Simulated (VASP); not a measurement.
Here is a VASP 6.6.1 calculation.

Contents of INCAR:

```
SYSTEM = Mg
PREC     = Accurate       ! precision mode
ENCUT    = 600            ! plane-wave cutoff, eV
EDIFF    = 1E-7           ! SCF threshold, eV
ISMEAR   = -1             ! smearing method
SIGMA    = 0.1            ! smearing width, eV
LREAL    = .FALSE.        ! projectors in reciprocal space
LASPH    = .TRUE.         ! aspherical terms in the spheres
NELM     = 100            ! most SCF steps
ALGO     = Normal         ! electronic algorithm
ISIF     = 3              ! what is computed and relaxed
LWAVE    = .FALSE.        ! write WAVECAR
LCHARG   = .FALSE.        ! write CHGCAR
GGA      = PE             ! functional
IBRION   = 2              ! ionic algorithm
NSW      = 32             ! ionic steps
EDIFFG   = -0.005         ! ionic threshold
PSTRESS  = 500.0
```

The input KPOINTS:

```
Automatic mesh
0
G
  9 9 12
  0 0 0
```

File POSCAR:

```
Mg
1.0
    4.2953593828      0.0000000000      0.0000000000
   -2.1476796914      3.7198903439      0.0000000000
    0.0000000000      0.0000000000      2.5805050766
Mg
3
Direct
    0.0000000000      0.0000000000      0.0000000000
    0.3333333333      0.6666666667      0.5000000000
    0.6666666667      0.3333333333      0.5000000000
```

Potentials or basis: VASP PAW PBE potentials, release 64 (Mg).

Launch:

```sh
$ cat potpaw_PBE.64/Mg/POTCAR > POTCAR
$ mpirun -np 1 vasp_std > vasp.out
```

(1) Predict the band gap on the k mesh.

(2) Predict the space group after relaxing (to 0.1 Å).

Answers

(1) zero (bands 3 and 4 overlap by 5.06 eV).

(2) P6/mmm (No. 191).

Caveat: the cell is relaxed towards a set pressure, so the run minimises the enthalpy, not the energy.

The PBE cell relaxation behind this (3 atoms in its input) took 26 s of wall time on one MPI rank of AMD EPYC 9R45 (Zen 5). The host was shared with other jobs.
